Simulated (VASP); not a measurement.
# GaN (R3m) in VASP: notebook, part 2 of 2

VASP 6.6.1. Earlier steps stand in the parts before.

**4. Single point, PBE**

INCAR reads:

```
SYSTEM = GaN
PREC = Accurate
ENCUT = 520
EDIFF = 1E-6
ISMEAR = 0
SIGMA = 0.05
LREAL = .False.
LASPH = .True.
NELM = 80
ALGO = Normal
ISIF = 2
LWAVE = .False.
LCHARG = .True.
GGA = PE
LELF = .True.
LVHAR = .True.
NBANDS = 16
```

KPOINTS reads:

```
Automatic mesh
0
Gamma
  12 12 12
  0 0 0
```

POSCAR reads:

```
GaN
1.0
   -0.1077383064      2.2009396875      2.2009396875
    2.2009396875     -0.1077383064      2.2009396875
    2.2009396875      2.2009396875     -0.1077383064
Ga N
1 1
Direct
    0.0000000000      0.0000000000      0.0000000000
    0.7500000000      0.7500000000      0.7500000000
```

Potentials or basis: VASP PAW PBE potentials, release 64 (Ga_d, N).

On the command line:

```console
cat potpaw_PBE.64/Ga_d/POTCAR potpaw_PBE.64/N/POTCAR > POTCAR
mpirun -np 1 vasp_std > vasp.out
```

OUTCAR:

```text
SYSTEM = GaN
   PREC = Accurate
   ENCUT = 520
   EDIFF = 1E-6
   ISMEAR = 0
   LREAL = .False.
   LASPH = .True.
   NELM = 80
   ISIF = 2
   GGA = PE

 ion  position               nearest neighbor table
   1  0.000  0.000  0.000-   2 1.86   2 1.98   2 1.98   2 1.98
   2  0.750  0.750  0.750-   1 1.86   1 1.98   1 1.98   1 1.98

  LATTYP: Found a trigonal (rhomboedric) cell.
 ALAT       =     3.1144628042
 COS(alpha) =     0.4505091948

  Lattice vectors:

 A1 = (  -0.1077383064,   2.2009396875,   2.2009396875)
 A2 = (   2.2009396875,  -0.1077383064,   2.2009396875)
 A3 = (   2.2009396875,   2.2009396875,  -0.1077383064)

Analysis of symmetry for initial positions (statically):
=====================================================================
 Subroutine PRICEL returns:
 Original cell was already a primitive cell.

 Routine SETGRP: Setting up the symmetry group for a
 trigonal (rhombohedral) supercell.

 Subroutine GETGRP returns: Found  6 space group operations
 (whereof  6 operations were pure point group operations)
[... 157 lines left out ...]
  ---------------------------------------------------
  ext. energy  EPLUGINS =         0.00000000
  ---------------------------------------------------
  free energy    TOTEN  =       -12.04275142 eV

  energy without entropy =      -12.04275142  energy(sigma->0) =      -12.04275142

 E-fermi :   5.6191     XC(G=0): -11.6653

 val. band max:        5.4299347665   @ k =   0.0000   0.0000   0.0000
 cond. band min:       6.8984041770   @ k =   0.0000   0.0000   0.0000
 fundamental gap:      1.4684694105
 Fermi energy:         5.6191184187

 k-point     1 :       0.0000    0.0000    0.0000
  band No.  band energies     occupation
      1     -10.6884      2.00000
      2      -8.1749      2.00000
      3      -8.1749      2.00000
      4      -8.1658      2.00000
      5      -7.8507      2.00000
      6      -7.8507      2.00000
[... 433 lines left out ...]
      3      -8.0403      2.00000
      4      -7.8601      2.00000
      5      -7.8174      2.00000
      6      -6.5275      2.00000
[... 8 lines left out ...]
     15      24.2326      0.00000
     16      25.0992      0.00000

 [... further k-points ...]
[... 5 lines left out ...]
  --------------------------------------------------------------------------------------
  -------------------------------------------------------------------------------------
  Total        0.9441450      0.9441450      0.9441450      1.4167522      1.4167522      1.4167522
  in kB       66.0915992     66.0915992     66.0915992     99.1748254     99.1748254     99.1748254
  external PRESSURE =      66.0915992 kB  Pullay stress =       0.0000000 kB

 VOLUME and BASIS-vectors are now :
 -----------------------------------------------------------------------------
  energy-cutoff  :      520.00
  volume of cell :       22.89
      direct lattice vectors                 reciprocal lattice vectors
    -0.107738306  2.200939688  2.200939688    -0.211140401  0.222007922  0.222007922
     2.200939688 -0.107738306  2.200939688     0.222007922 -0.211140401  0.222007922
     2.200939688  2.200939688 -0.107738306     0.222007922  0.222007922 -0.211140401

 POSITION                                       TOTAL-FORCE (eV/Angst)
 -----------------------------------------------------------------------------------
      0.00000      0.00000      0.00000         0.558978      0.558978      0.558978
      3.22061      3.22061      3.22061        -0.558978     -0.558978     -0.558978
 -----------------------------------------------------------------------------------
    total drift:                               -0.000092     -0.000092     -0.000092

  FREE ENERGIE OF THE ION-ELECTRON SYSTEM (eV)
  ---------------------------------------------------
  free  energy   TOTEN  =       -12.0427514187 eV

  energy  without entropy=      -12.0427514187  energy(sigma->0) =      -12.04275142
```

OSZICAR:

```text
N       E                     dE             d eps       ncg     rms          rms(c)
DAV:   1     0.841896271553E+02    0.84190E+02   -0.94158E+03  6712   0.202E+03
DAV:   2    -0.810380264385E+01   -0.92293E+02   -0.85868E+02  6984   0.336E+02
DAV:   3    -0.140059746286E+02   -0.59022E+01   -0.58789E+01  7120   0.715E+01
DAV:   4    -0.140727242678E+02   -0.66750E-01   -0.66741E-01  7624   0.816E+00
DAV:   5    -0.140736398747E+02   -0.91561E-03   -0.91560E-03  7224   0.843E-01    0.777E+00
DAV:   6    -0.120433961434E+02    0.20302E+01   -0.49828E+00  9120   0.402E+01    0.270E+00
DAV:   7    -0.120509930225E+02   -0.75969E-02   -0.32570E-01  6616   0.667E+00    0.178E+00
DAV:   8    -0.120465257664E+02    0.44673E-02   -0.59226E-02  6880   0.325E+00    0.765E-01
DAV:   9    -0.120424759639E+02    0.40498E-02   -0.13838E-02  9120   0.267E+00    0.203E-01
DAV:  10    -0.120428297368E+02   -0.35377E-03   -0.14212E-03  6840   0.496E-01    0.952E-02
DAV:  11    -0.120427468907E+02    0.82846E-04   -0.23125E-04  8944   0.229E-01    0.813E-03
DAV:  12    -0.120427515699E+02   -0.46792E-05   -0.24711E-05  6936   0.481E-02    0.829E-03
DAV:  13    -0.120427514187E+02    0.15115E-06   -0.55892E-07  5128   0.146E-02
   1 F= -.12042751E+02 E0= -.12042751E+02  d E =-.989493E-11
```

stdout:

```text
POSCAR found type information on POSCAR GaN
 POSCAR found :  2 types and       2 ions
 scaLAPACK will be used
 LDA part: xc-table for (Slater+PW92), standard interpolation
 POSCAR, INCAR and KPOINTS ok, starting setup
 FFT: planning ... GRIDC
 FFT: planning ... GRID_SOFT
 FFT: planning ... GRID
 WAVECAR not read
 entering main loop
```

It took 32 s on 1 thread of AMD EPYC 9R45 (Zen 5), shared host; peak memory 0.16 GiB.

Results:

- Free energy: -12.0428 eV
- Pressure: 6.6 GPa
- Largest force: 0.968 eV/Å
- Band gap on the k mesh: 1.47 eV, direct

Forces on the atoms (eV/Å):
```
Ga   0.559  0.559  0.559
N   -0.559 -0.559 -0.559
```

Stress tensor (GPa, compression positive):
```
6.61 9.92 9.92
9.92 6.61 9.92
9.92 9.92 6.61
```

Levels at points of the mesh, in eV from the valence-band top:
```tsv
k point	band 5	band 6	band 7	band 8	band 9	band 10	band 11	band 12	band 13	band 14
(0.00, 0.00, 0.00)	-13.28	-13.28	-0.23	-0.23	0.00	1.47	9.59	9.59	11.53	17.32
(0.50, 0.00, 0.00)	-13.23	-12.11	-7.22	-1.01	-0.98	4.63	8.38	10.01	11.11	15.72
(0.50, 0.50, 0.00)	-13.20	-11.59	-6.27	-3.14	-2.52	3.13	6.63	11.41	13.49	14.27
(0.50, 0.50, 0.50)	-13.22	-11.73	-7.05	-1.44	-1.44	3.92	8.85	9.54	9.54	15.08
```

**5. The runs side by side**

| cell | gap on the mesh (eV) | pressure (GPa) | largest force (eV/Å) |
| --- | --- | --- | --- |
| a = 4.014 Å, angles 38.9°, 2 atoms | none | 53.1 | 1.34 |
| a = 3.274 Å, angles 56.6°, 2 atoms | 1.45 | 6.6 | 0.52 |
| a = 3.114 Å, angles 63.2°, 2 atoms | 1.47 | 6.6 | 0.97 |

Alike in all rows: task single point; level PBE; potentials or basis VASP PAW PBE potentials, release 64 (Ga_d, N); no spin polarisation; k mesh 12 × 12 × 12; cutoff (eV) 520; smearing gaussian 0.05 eV.

Caveats: forces of over 1 eV/Å act on the atoms, so gaps and moduli don't describe the material at rest (some runs).

Absolute energies hang on the potentials; compare differences alone.
